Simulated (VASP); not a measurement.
# Te5Mo (P6/mmm) in VASP: a series of runs

Runs on Te5Mo. Level: PBE. Tasks: single point.

Everything below comes from runs of VASP 6.6.1. Logs are shortened: lines on timing, memory, paths and dates and some standing lists are left out, and cuts for length are marked.

## (1) The cell of the first run

It takes space group P6/mmm (No. 191, hexagonal). Conventional cell: a = 6.514 Å, b = 6.514 Å, c = 5.338 Å, α = 90.00°, β = 90.00°, γ = 120.00°. Te (site symmetry -6m2) has 9 Te at 3.26 to 3.76 Å and 3 Mo at 3.76 Å within 4.3 Å. Te (site symmetry mmm) has 8 Te at 3.26 Å and 4 Mo at 4.21 Å within 4.3 Å. Mo (site symmetry 6/mmm) has 18 Te at 3.76 to 4.21 Å within 4.9 Å.

The cell was generated, and may not be a known phase.

## (2) Single point, PBE

File INCAR:

```
PREC     = Accurate       # precision mode
ENCUT    = 500            # plane-wave cutoff, eV
EDIFF    = 1E-6           # SCF threshold, eV
ISMEAR   = 0              # smearing method
SIGMA    = 0.1            # smearing width, eV
LREAL    = F              # projectors in reciprocal space
LASPH    = T              # aspherical terms in the spheres
NELM     = 120            # most SCF steps
ALGO     = Normal         # electronic algorithm
ISIF     = 2              # what is computed and relaxed
LWAVE    = F              # write WAVECAR
LCHARG   = F              # write CHGCAR
GGA      = PE             # functional
NBANDS   = 31             # bands
GGA_COMPAT= F
```

File KPOINTS:

```
regular mesh
0
Gamma
  3 3 4
```

File POSCAR:

```
Te5Mo
1.0
    6.5144811000      0.0000000000      0.0000000000
   -3.2572405500      5.6417061300      0.0000000000
    0.0000000000      0.0000000000      5.3378785900
Te Mo
5 1
Direct
    0.3333333300      0.6666666700      0.0000000000
    0.6666666700      0.3333333300      0.0000000000
    0.5000000000      0.0000000000      0.5000000000
    0.5000000000      0.5000000000      0.5000000000
    0.0000000000      0.5000000000      0.5000000000
    0.0000000000      0.0000000000      0.0000000000
```

Potentials or basis: VASP PAW PBE potentials, release 64 (Te, Mo_sv).

On the command line:

```
$ cat potpaw_PBE.64/Te/POTCAR potpaw_PBE.64/Mo_sv/POTCAR > POTCAR
$ mpirun -np 1 vasp_std > vasp.out
```

OUTCAR:

```text
PREC = Accurate
   ENCUT = 500
   EDIFF = 1E-6
   ISMEAR = 0
   LREAL = F
   LASPH = T
   NELM = 120
   ISIF = 2
   GGA = PE

 ion  position               nearest neighbor table
   1  0.333  0.667  0.000-   5 3.26   5 3.26   3 3.26   3 3.26   4 3.26   4 3.26
   2  0.667  0.333  0.000-   5 3.26   5 3.26   3 3.26   3 3.26   4 3.26   4 3.26
   3  0.500  0.000  0.500-   4 3.26   5 3.26   4 3.26   5 3.26   1 3.26   2 3.26   1 3.26   2 3.26

   4  0.500  0.500  0.500-   5 3.26   5 3.26   3 3.26   3 3.26   1 3.26   2 3.26   1 3.26   2 3.26

   5  0.000  0.500  0.500-   4 3.26   4 3.26   3 3.26   3 3.26   1 3.26   2 3.26   1 3.26   2 3.26

   6  0.000  0.000  0.000-

  LATTYP: Found a hexagonal cell.
 ALAT       =     6.5144811000
 C/A-ratio  =     0.8193866109

  Lattice vectors:

 A1 = (   6.5144811000,   0.0000000000,   0.0000000000)
 A2 = (  -3.2572405500,   5.6417061300,   0.0000000000)
 A3 = (   0.0000000000,   0.0000000000,   5.3378785900)

Analysis of symmetry for initial positions (statically):
=====================================================================
 Subroutine PRICEL returns:
 Original cell was already a primitive cell.

 Routine SETGRP: Setting up the symmetry group for a
 hexagonal supercell.

 Subroutine GETGRP returns: Found 24 space group operations
 (whereof 24 operations were pure point group operations)
 out of a pool of 24 trial point group operations.

The static configuration has the point symmetry D_6h.

Analysis of symmetry for dynamics (positions and initial velocities):
=====================================================================
 Subroutine PRICEL returns:
 Original cell was already a primitive cell.

 Routine SETGRP: Setting up the symmetry group for a
 hexagonal supercell.

 Subroutine GETGRP returns: Found 24 space group operations
 (whereof 24 operations were pure point group operations)
 out of a pool of 24 trial point group operations.

The dynamic configuration has the point symmetry D_6h.

 Subroutine INISYM returns: Found 24 space group operations
 (whereof 24 operations are pure point group operations),
 and found     1 'primitive' translations

----------------------------------------------------------------------------------------

                                     Primitive cell

  volume of cell :     196.1819

  direct lattice vectors                    reciprocal lattice vectors
     6.514481100  0.000000000  0.000000000     0.153504168  0.088625673  0.000000000
    -3.257240550  5.641706130  0.000000000     0.000000000  0.177251345  0.000000000
     0.000000000  0.000000000  5.337878590     0.000000000  0.000000000  0.187340342

  length of vectors
     6.514481100  6.514481104  5.337878590     0.177251345  0.177251345  0.187340342

  position of ions in fractional coordinates (direct lattice)
     0.333333330  0.666666670  0.000000000
     0.666666670  0.333333330  0.000000000
     0.500000000  0.000000000  0.500000000
     0.500000000  0.500000000  0.500000000
     1.000000000  0.500000000  0.500000000
     0.000000000  0.000000000  0.000000000

  ion indices of the primitive-cell ions
   primitive index   ion index
                 1           1
                 2           2
                 3           3
                 4           4
                 5           5
                 6           6

----------------------------------------------------------------------------------------

 KPOINTS: regular mesh

Automatic generation of k-mesh.
 Grid dimensions read from file:
 generate k-points for:    3    3    4

 Generating k-lattice:

  Cartesian coordinates                     Fractional coordinates (reciprocal lattice)
     0.051168056  0.029541891  0.000000000     0.333333333  0.000000000  0.000000000
     0.000000000  0.059083782  0.000000000     0.000000000  0.333333333  0.000000000
     0.000000000  0.000000000  0.046835085     0.000000000  0.000000000  0.250000000

  Length of vectors
     0.059083782  0.059083782  0.046835085

  Shift w.r.t. Gamma in fractional coordinates (k-lattice)
     0.000000000  0.000000000  0.000000000

 Subroutine IBZKPT returns following result:
 ===========================================

 Found      9 irreducible k-points:

 Following reciprocal coordinates:
            Coordinates               Weight
  0.000000  0.000000  0.000000      1.000000
  0.333333  0.000000  0.000000      6.000000
  0.333333  0.333333  0.000000      2.000000
  0.000000  0.000000  0.250000      2.000000
  0.333333  0.000000  0.250000     12.000000
  0.333333  0.333333  0.250000      4.000000
  0.000000  0.000000  0.500000      1.000000
  0.333333  0.000000  0.500000      6.000000
  0.333333  0.333333  0.500000      2.000000
   k-points           NKPTS =      9   k-points in BZ     NKDIM =      9   number of bands    NBANDS=     31
   number of dos      NEDOS =    301   number of ions     NIONS =      6
   total plane-waves  NPLWV =  92160
   dimension x,y,z NGX =    48 NGY =   48 NGZ =   40
   dimension x,y,z NGXF=    96 NGYF=   96 NGZF=   80
   ions per type =               5   1
   NGX,Y,Z   is equivalent  to a cutoff of  12.25, 12.25, 12.46 a.u.
   NGXF,Y,Z  is equivalent  to a cutoff of  24.50, 24.50, 24.92 a.u.
 SYSTEM =  unknown system
   PREC   = accura    normal or accurate (medium, high low for compatibility)
   ISTART =      0    job   : 0-new  1-cont  2-samecut
   ICHARG =      2    charge: 1-file 2-atom 10-const
   ISPIN  =      1    spin polarized calculation?
   LNONCOLLINEAR =      F non collinear calculations
   LSORBIT =      F    spin-orbit coupling
   LASPH  =      T    aspherical Exc in radial PAW
   ENCUT  =  500.0 eV  36.75 Ry    6.06 a.u.  11.88 11.88  9.73*2*pi/ulx,y,z
   NELM   =    120;   NELMIN=  2; NELMDL= -5     # of ELM steps
   EDIFF  = 0.1E-05   stopping-criterion for ELM
   LREAL  =      F    real-space projection
   EDIFFG = 0.1E-04   stopping-criterion for IOM
   NSW    =      0    number of steps for IOM
   IBRION =     -1    ionic relax: 0-MD 1-quasi-New 2-CG
   NFREE  =      0    steps in history (QN), initial steepest desc. (CG)
   ISIF   =      2    stress and relaxation
   ISYM   =      2    0-nonsym 1-usesym 2-fastsym
   POTIM  = 0.5000    time-step for ionic-motion
   TEBEG  =    0.0;   TEEND  =   0.0 temperature during run
   PSTRESS=    0.0 pullay stress
   NELECT =      44.0000    total number of electrons
   NUPDOWN=      -1.0000    fix difference up-down
   EMIN   =  10.00;   EMAX   =-10.00  energy-range for DOS
   EFERMI =   0.00;   METHOD = LEGACY
   ISMEAR =     0;   SIGMA  =   0.10  broadening in eV -4-tet -1-fermi 0-gaus
   EFERMI_NEDOS =   21; number of points for ismear=-14 and -15
   IALGO  =     38    algorithm
   IMIX   =      4    mixing-type and parameters
     AMIX     =   0.40;   BMIX     =  1.00
     AMIX_MAG =   1.60;   BMIX_MAG =  1.00
  volume/ion in A,a.u.               =      32.70       220.65
  Fermi-wavevector in a.u.,A,eV,Ry     =   0.994656  1.879627 13.460785  0.989340
  Thomas-Fermi vector in A             =   2.126622
   LORBIT       =      0    0 simple, 1 ext, 2 COOP (PROOUT), +10 PAW based schemes
   GGA     = PE    functional components
   LHFCALC =     F    Hartree Fock is set to
   AEXX    =    0.0000 exact exchange contribution
   IVDW    =     0    specifies the selected vdW correction
   LEPSILON=     F    determine dielectric tensor
   LRPA    =     F    only Hartree local field effects (RPA)
 non-spin polarized calculation
 Gauss-broadening in eV      SIGMA  =   0.10
  energy-cutoff  :      500.00
  volume of cell :      196.18
 maximum number of plane-waves:      5004
 NGX is ok and might be reduce to    48

 number of electron      44.0000000 magnetization

 Free energy of the ion-electron system (eV)
  ---------------------------------------------------
  ext. energy  EPLUGINS =         0.00000000
  ---------------------------------------------------
  free energy    TOTEN  =       -18.11295651 eV

  energy without entropy =      -18.00679988  energy(sigma->0) =      -18.05987819

 E-fermi :   6.0594     XC(G=0):  -9.3547

 val. band max:        6.0269993989   @ k =   0.0000   0.0000   0.5000
 cond. band min:       6.0601961410   @ k =   0.3333   0.3333   0.5000
 fundamental gap:      0.0331967422
 Fermi energy:         6.0593581848

 k-point     1 :       0.0000    0.0000    0.0000
  band No.  band energies     occupation
      1     -55.0180      2.00000
      2     -29.1214      2.00000
      3     -29.1214      2.00000
      4     -29.0407      2.00000
      5      -7.6053      2.00000
      6      -4.8895      2.00000
[... 23 lines left out ...]
     30       9.2806      0.00000
     31      11.3302      0.00000

 k-point     2 :       0.3333    0.0000    0.0000
  band No.  band energies     occupation
      1     -55.0180      2.00000
      2     -29.1214      2.00000
      3     -29.1214      2.00000
      4     -29.0407      2.00000
      5      -7.2721      2.00000
      6      -6.0065      2.00000
[... 23 lines left out ...]
     30       8.3596      0.00000
     31      10.1924      0.00000

 k-point     3 :       0.3333    0.3333    0.0000
  band No.  band energies     occupation
      1     -55.0180      2.00000
      2     -29.1214      2.00000
      3     -29.1214      2.00000
      4     -29.0407      2.00000
      5      -6.7342      2.00000
      6      -6.7342      2.00000
[... 23 lines left out ...]
     30       7.8655      0.00000
     31       9.9506      0.00000

 k-point     4 :       0.0000    0.0000    0.2500
  band No.  band energies     occupation
      1     -55.0180      2.00000
      2     -29.1214      2.00000
      3     -29.1214      2.00000
      4     -29.0408      2.00000
      5      -7.3288      2.00000
      6      -4.9151      2.00000
[... 125 lines left out ...]
     30       8.1264      0.00000
     31       8.1264      0.00000

 k-point     8 :       0.3333    0.0000    0.5000
  band No.  band energies     occupation
      1     -55.0180      2.00000
      2     -29.1214      2.00000
      3     -29.1214      2.00000
      4     -29.0409      2.00000
      5      -6.4602      2.00000
      6      -5.6404      2.00000
[... 23 lines left out ...]
     30       7.9371      0.00000
     31       9.1860      0.00000

 k-point     9 :       0.3333    0.3333    0.5000
  band No.  band energies     occupation
      1     -55.0180      2.00000
      2     -29.1214      2.00000
      3     -29.1214      2.00000
      4     -29.0409      2.00000
      5      -5.8953      2.00000
      6      -5.8953      2.00000
[... 23 lines left out ...]
     30       8.3637      0.00000
     31      10.2747      0.00000

------------------------ aborting loop because EDIFF is reached ----------------------------------------

  FORCE on cell =-STRESS in cart. coord.  units (eV):
  Direction    XX          YY          ZZ          XY          YZ          ZX
  --------------------------------------------------------------------------------------
  -------------------------------------------------------------------------------------
  Total       -4.8447282     -4.8447282     -1.7275999      0.0000000      0.0000000      0.0000000
  in kB      -39.5658972    -39.5658972    -14.1089523      0.0000000      0.0000000      0.0000000
  external PRESSURE =     -31.0802489 kB  Pullay stress =       0.0000000 kB

 VOLUME and BASIS-vectors are now :
 -----------------------------------------------------------------------------
  energy-cutoff  :      500.00
  volume of cell :      196.18
      direct lattice vectors                 reciprocal lattice vectors
     6.514481100  0.000000000  0.000000000     0.153504168  0.088625673  0.000000000
    -3.257240550  5.641706130  0.000000000     0.000000000  0.177251345  0.000000000
     0.000000000  0.000000000  5.337878590     0.000000000  0.000000000  0.187340342

 POSITION                                       TOTAL-FORCE (eV/Angst)
 -----------------------------------------------------------------------------------
     -0.00000      3.76114      0.00000        -0.000000      0.000000      0.000000
      3.25724      1.88057      0.00000        -0.000000     -0.000000      0.000000
      3.25724      0.00000      2.66894         0.000000      0.000000      0.000000
      1.62862      2.82085      2.66894         0.000000      0.000000      0.000000
     -1.62862      2.82085      2.66894         0.000000      0.000000      0.000000
      0.00000      0.00000      0.00000         0.000000      0.000000      0.000000
 -----------------------------------------------------------------------------------
    total drift:                                0.000000     -0.000000     -0.000000

  FREE ENERGIE OF THE ION-ELECTRON SYSTEM (eV)
  ---------------------------------------------------
  free  energy   TOTEN  =       -18.1129565062 eV

  energy  without entropy=      -18.0067998819  energy(sigma->0) =      -18.05987819
```

Run time: 77 s. Hardware: 1 thread of Intel Xeon (Emerald Rapids), shared host; peak memory 0.3 GiB.

Results:

```
Free energy            : -18.1130 eV
Pressure               : -3.1 GPa
Band gap on the k mesh : zero (bands 22 and 23 overlap by 0.55 eV)
```

Caveat: the k points lie up to 0.37 Å⁻¹ apart, too coarse for converged energies and pressures of a metal; spin-orbit coupling is left out, which moves the levels of the heavy elements.

## (3) Single point, PBE, collinear spin

File INCAR:

```
SYSTEM = Te5Mo
ALGO = Normal
EDIFF = 1E-6
ENCUT = 500
GGA = PE
GGA_COMPAT = .False.
ISIF = 2
ISMEAR = 0
ISPIN = 2
LASPH = .True.
LCHARG = .False.
LMAXMIX = 4
LORBIT = 11
LREAL = .False.
LWAVE = .False.
MAGMOM = 0 0 0 0 0 1
NBANDS = 35
NELM = 200
PREC = Accurate
SIGMA = 0.1
```

File KPOINTS:

```
k-points
0
Gamma
  3 3 4
  0 0 0
```

POSCAR is that of step 2.

Potentials or basis: VASP PAW PBE potentials, release 64 (Te, Mo_sv).

On the command line:

```
$ cat potpaw_PBE.64/Te/POTCAR potpaw_PBE.64/Mo_sv/POTCAR > POTCAR
$ mpirun -np 1 vasp_std > vasp.out
```

Wall time 3.5 min (1 thread of Intel Xeon (Emerald Rapids), shared host); peak memory 0.4 GiB.

It converged, with:

```yaml
Free_energy: -20.2322 eV
Pressure: -0.4 GPa
Net_moment: 4.79 μB per cell
Site_moments: Te -0.08, +0.04 (each value once); Mo +3.89 μB
Valence_electrons_inside_the_program's_atomic_spheres: Te 3.25, 3.26 (each value once); Mo 12.05
```

Stress tensor (GPa, compression positive):
```
 0.32  0.00  0.00
 0.00  0.32  0.00
 0.00  0.00 -1.95
```

Levels at points of the mesh, in eV from the Fermi level:
Spin up:
| k point | band 20 | band 21 | band 22 | band 23 | band 24 | band 25 | band 26 | band 27 | band 28 | band 29 |
| --- | --- | --- | --- | --- | --- | --- | --- | --- | --- | --- |
| (0.00, 0.00, 0.00) | -1.02 | -1.02 | -0.67 | -0.29 | -0.29 | -0.23 | -0.23 | 1.49 | 1.95 | 1.95 |
| (0.00, 0.00, 0.50) | -0.66 | -0.66 | -0.62 | -0.62 | 0.33 | 1.09 | 1.56 | 1.67 | 2.04 | 2.04 |
Spin down:
```tsv
k point	band 16	band 17	band 18	band 19	band 20	band 21	band 22	band 23	band 24	band 25
(0.00, 0.00, 0.00)	-2.47	-1.67	-1.67	-0.31	-0.31	0.60	1.53	1.81	1.81	1.94
(0.00, 0.00, 0.50)	-1.53	-1.48	-1.07	1.06	1.55	1.55	1.60	1.74	1.90	1.90
```

Caveat: the k points lie up to 0.37 Å⁻¹ apart; spin-orbit coupling is left out, which moves the levels of the heavy elements.

The gap in the log of VASP goes by the Fermi energy; the results here count the filled bands.